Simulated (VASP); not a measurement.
# Nb2PdSe4 (P-3m1) in VASP: a series of runs

Runs on Nb2PdSe4. Level: PBE. Tasks: single point.

Everything below comes from runs of VASP 6.6.1. Logs are shortened: lines on timing, memory, paths and dates and some standing lists are left out, and cuts for length are marked.

## (1) The cell of the first run

It takes space group P-3m1 (No. 164, trigonal). The conventional cell has a = 3.552 Å, b = 3.552 Å, c = 13.647 Å, α = 90.00°, β = 90.00°, γ = 120.00°. Within 3.4 Å of Nb (site symmetry 3m) lie 6 Se at 2.61 to 2.64 Å and 1 Pd at 3.31 Å. Within 3.6 Å of Pd (site symmetry -3m) lie 6 Se at 2.67 Å and 2 Nb at 3.31 Å and 6 Pd at 3.55 Å. Within 3.4 Å of Se (site symmetry 3m) lie 3 Nb at 2.61 Å and 3 Pd at 2.67 Å and 1 Se at 3.26 Å. Se (site symmetry 3m) has 3 Nb at 2.64 Å and 7 Se at 3.26 to 3.55 Å within 3.6 Å.

## (2) Single point, PBE

INCAR

```
ALGO = Normal ; EDIFF = 1E-6
ENCUT = 520 ; GGA = PE
ISIF = 2 ; ISMEAR = 0
LASPH = True ; LCHARG = True
LELF = True ; LREAL = False
LVHAR = True ; LWAVE = False
NBANDS = 39 ; NELM = 60
PREC = Accurate ; SIGMA = 0.1
```

KPOINTS

```
k-points
0
Gamma
  12 12 4
```

POSCAR

```
Nb2PdSe4
1.0
    3.5522633076      0.0000000000      0.0000000000
   -1.7761316538      3.0763502654      0.0000000000
    0.0000000000      0.0000000000     13.6471301454
Nb Pd Se
2 1 4
Direct
    0.0000000000      0.0000000000      0.2428805270
    0.0000000000      0.0000000000      0.7571194730
    0.0000000000      0.0000000000      0.0000000000
    0.3333333333      0.6666666667      0.1251604408
    0.3333333333      0.6666666667      0.3643350401
    0.6666666667      0.3333333333      0.6356649599
    0.6666666667      0.3333333333      0.8748395592
```

Potentials or basis: VASP PAW PBE potentials, release 64 (Nb_sv, Pd, Se).

On the command line:

```bash
$ cat potpaw_PBE.64/Nb_sv/POTCAR potpaw_PBE.64/Pd/POTCAR potpaw_PBE.64/Se/POTCAR > POTCAR
$ mpirun -np 1 vasp_std > vasp.out
```

OUTCAR:

```text
EDIFF = 1E-6
   ENCUT = 520
   GGA = PE
   ISIF = 2
   ISMEAR = 0
   LASPH = True
   LREAL = False
   NELM = 60
   PREC = Accurate

 ion  position               nearest neighbor table
   1  0.000  0.000  0.243-   4 2.61   4 2.61   4 2.61   5 2.64   5 2.64   5 2.64
   2  0.000  0.000  0.757-   7 2.61   7 2.61   7 2.61   6 2.64   6 2.64   6 2.64
   3  0.000  0.000  0.000-   4 2.67   7 2.67   7 2.67   4 2.67   7 2.67   4 2.67
   4  0.333  0.667  0.125-   1 2.61   1 2.61   1 2.61   3 2.67   3 2.67   3 2.67
   5  0.333  0.667  0.364-   1 2.64   1 2.64   1 2.64
   6  0.667  0.333  0.636-   2 2.64   2 2.64   2 2.64
   7  0.667  0.333  0.875-   2 2.61   2 2.61   2 2.61   3 2.67   3 2.67   3 2.67

  LATTYP: Found a hexagonal cell.
 ALAT       =     3.5522633076
 C/A-ratio  =     3.8418126596

  Lattice vectors:

 A1 = (   3.5522633076,   0.0000000000,   0.0000000000)
 A2 = (  -1.7761316538,   3.0763502654,   0.0000000000)
 A3 = (   0.0000000000,   0.0000000000,  13.6471301454)

Analysis of symmetry for initial positions (statically):
=====================================================================
 Subroutine PRICEL returns:
 Original cell was already a primitive cell.

 Routine SETGRP: Setting up the symmetry group for a
 hexagonal supercell.

 Subroutine GETGRP returns: Found 12 space group operations
 (whereof 12 operations were pure point group operations)
 out of a pool of 24 trial point group operations.

The static configuration has the point symmetry D_3d.

Analysis of symmetry for dynamics (positions and initial velocities):
=====================================================================
 Subroutine PRICEL returns:
 Original cell was already a primitive cell.

 Routine SETGRP: Setting up the symmetry group for a
 hexagonal supercell.

 Subroutine GETGRP returns: Found 12 space group operations
 (whereof 12 operations were pure point group operations)
 out of a pool of 24 trial point group operations.

The dynamic configuration has the point symmetry D_3d.

 Subroutine INISYM returns: Found 12 space group operations
 (whereof 12 operations are pure point group operations),
 and found     1 'primitive' translations

----------------------------------------------------------------------------------------

                                     Primitive cell

  volume of cell :     149.1359

  direct lattice vectors                    reciprocal lattice vectors
     3.552263308  0.000000000  0.000000000     0.281510663  0.162530257  0.000000000
    -1.776131654  3.076350265  0.000000000     0.000000000  0.325060514  0.000000000
     0.000000000  0.000000000 13.647130145     0.000000000  0.000000000  0.073275479

  length of vectors
     3.552263308  3.552263308 13.647130145     0.325060514  0.325060514  0.073275479

  position of ions in fractional coordinates (direct lattice)
     0.000000000  0.000000000  0.242880527
     0.000000000  0.000000000  0.757119473
     0.000000000  0.000000000  0.000000000
     0.333333333  0.666666667  0.125160441
     0.333333333  0.666666667  0.364335040
     0.666666667  0.333333333  0.635664960
     0.666666667  0.333333333  0.874839559

  ion indices of the primitive-cell ions
   primitive index   ion index
                 1           1
                 2           2
                 3           3
                 4           4
                 5           5
                 6           6
                 7           7

----------------------------------------------------------------------------------------

 KPOINTS: k-points

Automatic generation of k-mesh.
 Grid dimensions read from file:
 generate k-points for:   12   12    4

 Generating k-lattice:

  Cartesian coordinates                     Fractional coordinates (reciprocal lattice)
     0.023459222  0.013544188  0.000000000     0.083333333  0.000000000  0.000000000
     0.000000000  0.027088376  0.000000000     0.000000000  0.083333333  0.000000000
     0.000000000  0.000000000  0.018318870     0.000000000  0.000000000  0.250000000

  Length of vectors
     0.027088376  0.027088376  0.018318870

  Shift w.r.t. Gamma in fractional coordinates (k-lattice)
     0.000000000  0.000000000  0.000000000

 Subroutine IBZKPT returns following result:
 ===========================================

 Found     69 irreducible k-points:

 Following reciprocal coordinates:
            Coordinates               Weight
  0.000000  0.000000  0.000000      1.000000
  0.083333  0.000000  0.000000      6.000000
  0.166667  0.000000  0.000000      6.000000
  0.250000  0.000000  0.000000      6.000000
  0.333333 -0.000000  0.000000      6.000000
  0.416667 -0.000000  0.000000      6.000000
[... 16 lines left out ...]
  0.166667  0.000000  0.250000      6.000000
  0.000000  0.166667  0.250000      6.000000
 [... further k-points ...]
   k-points           NKPTS =     69   k-points in BZ     NKDIM =     69   number of bands    NBANDS=     39
[... 42 lines left out ...]
   GGA     = PE    functional components
   LHFCALC =     F    Hartree Fock is set to
   AEXX    =    0.0000 exact exchange contribution
   IVDW    =     0    specifies the selected vdW correction
   LEPSILON=     F    determine dielectric tensor
   LRPA    =     F    only Hartree local field effects (RPA)
 non-spin polarized calculation
 Gauss-broadening in eV      SIGMA  =   0.10
  energy-cutoff  :      520.00
  volume of cell :      149.14
 maximum number of plane-waves:      4061
 NGX is ok and might be reduce to    28
   NGX = 13   NGY = 13   NGZ = 51

 number of electron      60.0000000 magnetization

 Free energy of the ion-electron system (eV)
  ---------------------------------------------------
  ext. energy  EPLUGINS =         0.00000000
  ---------------------------------------------------
  free energy    TOTEN  =       -44.49938856 eV

  energy without entropy =      -44.47716629  energy(sigma->0) =      -44.48827742

 E-fermi :   6.3275     XC(G=0): -10.4164

 val. band max:        6.3151980493   @ k =  -0.2500  -0.4167   0.2500
 cond. band min:       6.3309362987   @ k =   0.1667   0.1667   0.2500
 fundamental gap:      0.0157382494
 Fermi energy:         6.3275359000

 k-point     1 :       0.0000    0.0000    0.0000
  band No.  band energies     occupation
      1     -49.0772      2.00000
      2     -49.0772      2.00000
      3     -25.2268      2.00000
      4     -25.2264      2.00000
      5     -25.0406      2.00000
      6     -25.0406      2.00000
[... 31 lines left out ...]
     38       9.1133      0.00000
     39       9.1199      0.00000

 k-point     2 :       0.0833    0.0000    0.0000
  band No.  band energies     occupation
      1     -49.0762      2.00000
      2     -49.0762      2.00000
      3     -25.2237      2.00000
      4     -25.2234      2.00000
      5     -25.0543      2.00000
      6     -25.0543      2.00000
[... 31 lines left out ...]
     38       8.9555      0.00000
     39       9.0327      0.00000

 k-point     3 :       0.1667    0.0000    0.0000
  band No.  band energies     occupation
      1     -49.0734      2.00000
      2     -49.0734      2.00000
      3     -25.2155      2.00000
      4     -25.2151      2.00000
      5     -25.0916      2.00000
      6     -25.0916      2.00000
[... 31 lines left out ...]
     38       9.0658      0.00000
     39       9.1767      0.00000

 k-point     4 :       0.2500    0.0000    0.0000
  band No.  band energies     occupation
      1     -49.0695      2.00000
      2     -49.0695      2.00000
      3     -25.2042      2.00000
      4     -25.2039      2.00000
      5     -25.1420      2.00000
      6     -25.1420      2.00000
[... 31 lines left out ...]
     38       9.3784      0.00000
     39       9.6258      0.00000
[... 754 lines left out ...]
     38       8.9018      0.00000
     39       9.0168      0.00000

 k-point    23 :       0.1667    0.0000    0.2500
  band No.  band energies     occupation
      1     -49.0734      2.00000
      2     -49.0734      2.00000
      3     -25.2155      2.00000
      4     -25.2152      2.00000
      5     -25.0916      2.00000
      6     -25.0916      2.00000
[... 31 lines left out ...]
     38       9.0241      0.00000
     39       9.2002      0.00000

 k-point    24 :       0.0000    0.1667    0.2500
  band No.  band energies     occupation
      1     -49.0734      2.00000
      2     -49.0734      2.00000
      3     -25.2155      2.00000
      4     -25.2152      2.00000
      5     -25.0916      2.00000
      6     -25.0916      2.00000
[... 31 lines left out ...]
     38       9.0773      0.00000
     39       9.1780      0.00000

 [... further k-points ...]

------------------------ aborting loop because EDIFF is reached ----------------------------------------

  FORCE on cell =-STRESS in cart. coord.  units (eV):
  Direction    XX          YY          ZZ          XY          YZ          ZX
  --------------------------------------------------------------------------------------
  -------------------------------------------------------------------------------------
  Total       -0.0324371     -0.0324371     -0.0157952      0.0000000      0.0000000      0.0000000
  in kB       -0.3484740     -0.3484740     -0.1696889      0.0000000      0.0000000      0.0000000
  external PRESSURE =      -0.2888790 kB  Pullay stress =       0.0000000 kB

 VOLUME and BASIS-vectors are now :
 -----------------------------------------------------------------------------
  energy-cutoff  :      520.00
  volume of cell :      149.14
      direct lattice vectors                 reciprocal lattice vectors
     3.552263308  0.000000000  0.000000000     0.281510663  0.162530257  0.000000000
    -1.776131654  3.076350265  0.000000000     0.000000000  0.325060514  0.000000000
     0.000000000  0.000000000 13.647130145     0.000000000  0.000000000  0.073275479

 POSITION                                       TOTAL-FORCE (eV/Angst)
 -----------------------------------------------------------------------------------
      0.00000      0.00000      3.31462         0.000000      0.000000     -0.001276
      0.00000      0.00000     10.33251        -0.000000      0.000000      0.001276
      0.00000      0.00000      0.00000         0.000000      0.000000      0.000000
     -0.00000      2.05090      1.70808        -0.000000     -0.000000      0.005148
     -0.00000      2.05090      4.97213        -0.000000      0.000000     -0.001175
      1.77613      1.02545      8.67500         0.000000     -0.000000      0.001175
      1.77613      1.02545     11.93905        -0.000000      0.000000     -0.005148
 -----------------------------------------------------------------------------------
    total drift:                               -0.000000     -0.000000      0.000000

  FREE ENERGIE OF THE ION-ELECTRON SYSTEM (eV)
  ---------------------------------------------------
  free  energy   TOTEN  =       -44.4993885615 eV

  energy  without entropy=      -44.4771662880  energy(sigma->0) =      -44.48827742
```

It took 13 min on 1 thread of Intel Xeon 8259CL, shared host; peak memory 0.53 GiB.

Results:

```yaml
Free_energy: -44.4994 eV
Pressure: 0.0 GPa
Largest_force: 0.005 eV/Å
Band_gap_on_the_k_mesh: zero (bands 30 and 31 overlap by 0.45 eV)
```

Forces on the atoms (eV/Å):
```
Nb   0.000  0.000 -0.001
Nb   0.000  0.000  0.001
Pd   0.000  0.000  0.000
Se   0.000  0.000  0.005
Se   0.000  0.000 -0.001
Se   0.000  0.000  0.001
Se   0.000  0.000 -0.005
```

Caveat: this functional lacks dispersion, which binds layers or chains, so the pressure and a relaxed spacing across them are unreliable.

## (3) Single point, PBE, collinear spin

This run uses another cell than the first one, of 21.63 Å³/atom.

INCAR

```
SYSTEM = Nb2PdSe4
  PREC = Accurate
  ENCUT = 520
  EDIFF = 1E-7
  ISMEAR = 0
  SIGMA = 0.1
  LREAL = .False.
  LASPH = .True.
  NELM = 150
  ALGO = Normal
  ISIF = 2
  LWAVE = .False.
  LCHARG = .False.
  ISPIN = 2
  MAGMOM = 0 0 1 0 0 0 0
  LORBIT = 11
  LMAXMIX = 4
  GGA = PE
  NBANDS = 43
```

KPOINTS

```
Automatic mesh
0
Gamma
  6 6 2
  0 0 0
```

POSCAR

```
Nb2PdSe4
1.0
    3.5488008955      0.0000000000      0.0000000000
   -1.7744004477      3.0733517285      0.0000000000
    0.0000000000      0.0000000000     13.8796596486
Nb Pd Se
2 1 4
Direct
    0.0000000000      0.0000000000      0.2392087770
    0.0000000000      0.0000000000      0.7607912230
    0.0000000000      0.0000000000      0.0000000000
    0.3333333333      0.6666666667      0.1232631375
    0.3333333333      0.6666666667      0.3589484043
    0.6666666667      0.3333333333      0.6410515957
    0.6666666667      0.3333333333      0.8767368625
```

Potentials or basis: VASP PAW PBE potentials, release 64 (Nb_sv, Pd, Se).

On the command line:

```bash
$ cat potpaw_PBE.64/Nb_sv/POTCAR potpaw_PBE.64/Pd/POTCAR potpaw_PBE.64/Se/POTCAR > POTCAR
$ mpirun -np 1 vasp_std > vasp.out
```

Run time: 7.1 min. Hardware: 1 thread of Intel Xeon 8259CL, shared host; peak memory 0.42 GiB.

The run converged. Its results:

```
Free energy                                           : -44.4951 eV
Pressure                                              : 0.0 GPa
Largest force                                         : 0.073 eV/Å
Band gap on the k mesh                                : zero (filled and empty bands overlap)
Net moment                                            : 0.00 μB per cell
Valence electrons inside the program's atomic spheres : Nb 10.56; Pd 9.37; Se 3.90, 3.85 (each value once)
```

Forces on the atoms (eV/Å):
```
Nb   0.000  0.000  0.073
Nb   0.000  0.000 -0.073
Pd   0.000  0.000  0.000
Se   0.000  0.000  0.005
Se   0.000  0.000 -0.062
Se   0.000  0.000  0.062
Se   0.000  0.000 -0.005
```

Stress tensor (GPa, compression positive):
```
 0.11  0.00  0.00
 0.00  0.11  0.00
 0.00  0.00 -0.23
```

Levels at points of the mesh, in eV from the Fermi level:
Spin up:
```
           k point  band 26  band 27  band 28  band 29  band 30  band 31  band 32  band 33  band 34  band 35
(0.00, 0.00, 0.00)    -1.68    -1.38    -1.14    -1.14     0.28     0.34     1.94     1.94     2.29     2.29
(0.50, 0.00, 0.00)    -1.74    -1.73    -0.83    -0.72    -0.72     0.43     1.86     1.98     1.99     2.13
(0.00, 0.00, 0.50)    -1.69    -1.69    -1.14    -1.14     0.13     0.61     1.94     1.94     2.32     2.32
(0.50, 0.00, 0.50)    -1.76    -1.70    -0.91    -0.74    -0.69     0.42     1.86     1.97     1.97     2.13
```
Spin down:
| k point | band 28 | band 29 | band 30 | band 31 | band 32 | band 33 |
| --- | --- | --- | --- | --- | --- | --- |
| (0.00, 0.00, 0.00) | -1.14 | -1.14 | 0.28 | 0.34 | 1.94 | 1.94 |
| (0.50, 0.00, 0.00) | -0.83 | -0.72 | -0.72 | 0.43 | 1.86 | 1.98 |
| (0.00, 0.00, 0.50) | -1.14 | -1.14 | 0.13 | 0.61 | 1.94 | 1.94 |
| (0.50, 0.00, 0.50) | -0.91 | -0.74 | -0.69 | 0.42 | 1.86 | 1.97 |

Caveat: this functional lacks dispersion, which binds layers or chains, so the pressure and a relaxed spacing across them are unreliable.

## (4) Single point, PBE

This run uses another cell than the first one, of 26.91 Å³/atom.

INCAR

```
ALGO = Normal ; EDIFF = 1E-6
ENCUT = 500 ; GGA = PE
GGA_COMPAT = False ; ISIF = 2
ISMEAR = 0 ; LASPH = True
LCHARG = False ; LREAL = False
LWAVE = False ; NBANDS = 39
NELM = 120 ; PREC = Accurate
SIGMA = 0.15
```

KPOINTS

```
k-points
0
Gamma
  2 2 3
```

POSCAR

```
Nb2PdSe4
1.0
    6.8986944568     -0.0000000031      0.0000000000
   -3.4493472257      5.9744446541      0.0000000000
    0.0000000000      0.0000000000      4.5698247008
Nb Pd Se
2 1 4
Direct
    0.3333333333      0.6666666667      0.7914758440
    0.6666666667      0.3333333333      0.2085241560
    0.0000000000      0.0000000000      0.5000000000
    0.5000000000      0.0000000000      0.5000000000
    0.0000000000      0.5000000000      0.5000000000
    0.5000000000      0.5000000000      0.5000000000
    0.0000000000      0.0000000000      0.0000000000
```

On the command line:

```bash
$ cat potpaw_PBE.64/Nb_sv/POTCAR potpaw_PBE.64/Pd/POTCAR potpaw_PBE.64/Se/POTCAR > POTCAR
$ mpirun -np 1 vasp_std > vasp.out
```

Wall time 49 s (1 thread of Intel Xeon 8481C, shared host); peak memory 0.29 GiB.

It converged, with:

- Free energy: -37.2469 eV
- Pressure: -0.2 GPa
- Largest force: 0.080 eV/Å
- Band gap on the k mesh: zero (bands 30 and 31 overlap by 0.74 eV)

Forces in eV/Å, atoms in the order of the input:
```
Nb   0.000  0.000 -0.080
Nb   0.000  0.000  0.080
Pd   0.000  0.000  0.000
Se   0.000  0.000  0.000
Se   0.000  0.000  0.000
Se   0.000  0.000  0.000
Se   0.000  0.000  0.000
```

Levels at points of the mesh, in eV from the Fermi level:
```tsv
k point	band 26	band 27	band 28	band 29	band 30	band 31	band 32	band 33	band 34	band 35
(0.00, 0.00, 0.00)	-1.54	-0.86	-0.86	-0.84	-0.77	-0.77	-0.74	0.48	0.48	0.94
(0.50, 0.00, 0.00)	-1.59	-1.47	-1.26	-0.60	-0.46	0.21	0.26	1.16	1.17	1.37
```

Caveat: the k points lie up to 0.53 Å⁻¹ apart, too coarse for converged energies and pressures of a metal.

## (5) Single point, PBE

This run uses another cell than the first one, of 23.72 Å³/atom.

INCAR

```
SYSTEM = Nb2PdSe4
  PREC = Accurate
  ENCUT = 500
  EDIFF = 1E-6
  ISMEAR = 0
  SIGMA = 0.15
  LREAL = .False.
  LASPH = .True.
  NELM = 120
  ALGO = Normal
  ISIF = 2
  LWAVE = .False.
  LCHARG = .True.
  GGA = PE
  LELF = .True.
  LVHAR = .True.
  NBANDS = 39
  GGA_COMPAT = .False.
```

KPOINTS

```
Automatic mesh
0
Gamma
  4 4 1
  0 0 0
```

POSCAR

```
Nb2PdSe4
1.0
    3.7609119058     -0.0000000028      0.0000000000
   -1.8804559505      3.2570452532      0.0000000000
    0.0000000000      0.0000000000     13.5562092476
Nb Pd Se
2 1 4
Direct
    0.6666666667      0.3333333333      0.7159805433
    0.3333333333      0.6666666667      0.2840194567
    0.0000000000      0.0000000000      0.0000000000
    0.6666666667      0.3333333333      0.8955253274
    0.3333333333      0.6666666667      0.1044746726
    0.6666666667      0.3333333333      0.3801346097
    0.3333333333      0.6666666667      0.6198653903
```

On the command line:

```bash
$ cat potpaw_PBE.64/Nb_sv/POTCAR potpaw_PBE.64/Pd/POTCAR potpaw_PBE.64/Se/POTCAR > POTCAR
$ mpirun -np 1 vasp_std > vasp.out
```

Run time: 53 s. Hardware: 1 thread of Intel Xeon 8481C, shared host; peak memory 0.27 GiB.

The run converged. Its results:

```yaml
Free_energy: -41.9341 eV
Pressure: 0.0 GPa
Largest_force: 0.013 eV/Å
Band_gap_on_the_k_mesh: zero (bands 30 and 31 overlap by 0.83 eV)
```

Forces in eV/Å, atoms in the order of the input:
```
Nb   0.000  0.000  0.013
Nb   0.000  0.000 -0.013
Pd   0.000  0.000  0.000
Se   0.000  0.000 -0.007
Se   0.000  0.000  0.007
Se   0.000  0.000  0.007
Se   0.000  0.000 -0.007
```

Levels at points of the mesh, in eV from the Fermi level:
```csv
k point,band 26,band 27,band 28,band 29,band 30,band 31,band 32,band 33
"(0.00, 0.00, 0.00)",-1.25,-1.25,-0.25,-0.25,0.60,0.60,0.98,1.52
"(0.50, 0.00, 0.00)",-2.29,-2.06,-0.63,-0.02,0.32,0.36,0.57,0.66
```

Caveat: the k points lie up to 0.48 Å⁻¹ apart, too coarse for converged energies and pressures of a metal; this functional lacks dispersion, which binds layers or chains, so the pressure and a relaxed spacing across them are unreliable.

## (6) Overview

| spin | cell | k mesh | cutoff (eV) | smearing | gap on the mesh (eV) | pressure (GPa) | largest force (eV/Å) |
| --- | --- | --- | --- | --- | --- | --- | --- |
| off | a = 3.552, b = 3.552, c = 13.647 Å, angles 90.0, 90.0, 120.0°, 7 atoms, atomic positions A | 12 × 12 × 4 | 520 | gaussian 0.1 eV | none | 0.0 | 0.01 |
| collinear | a = 3.549, b = 3.549, c = 13.880 Å, angles 90.0, 90.0, 120.0°, 7 atoms, atomic positions B | 6 × 6 × 2 | 520 | gaussian 0.1 eV | none | 0.0 | 0.07 |
| off | a = 6.899, b = 6.899, c = 4.570 Å, angles 90.0, 90.0, 120.0°, 7 atoms, atomic positions C | 2 × 2 × 3 | 500 | gaussian 0.15 eV | none | -0.2 | 0.08 |
| off | a = 3.761, b = 3.761, c = 13.556 Å, angles 90.0, 90.0, 120.0°, 7 atoms, atomic positions D | 4 × 4 × 1 | 500 | gaussian 0.15 eV | none | 0.0 | 0.01 |

Alike in all rows: task single point; level PBE; potentials or basis VASP PAW PBE potentials, release 64 (Nb_sv, Pd, Se).

Caveats: some runs use coarse meshes; this functional lacks dispersion, which binds layers or chains, so the pressure and a relaxed spacing across them are unreliable (at least some runs).

Absolute energies hang on the potentials; compare differences alone.

The gap in the log of VASP goes by the Fermi energy; the results here count the filled bands.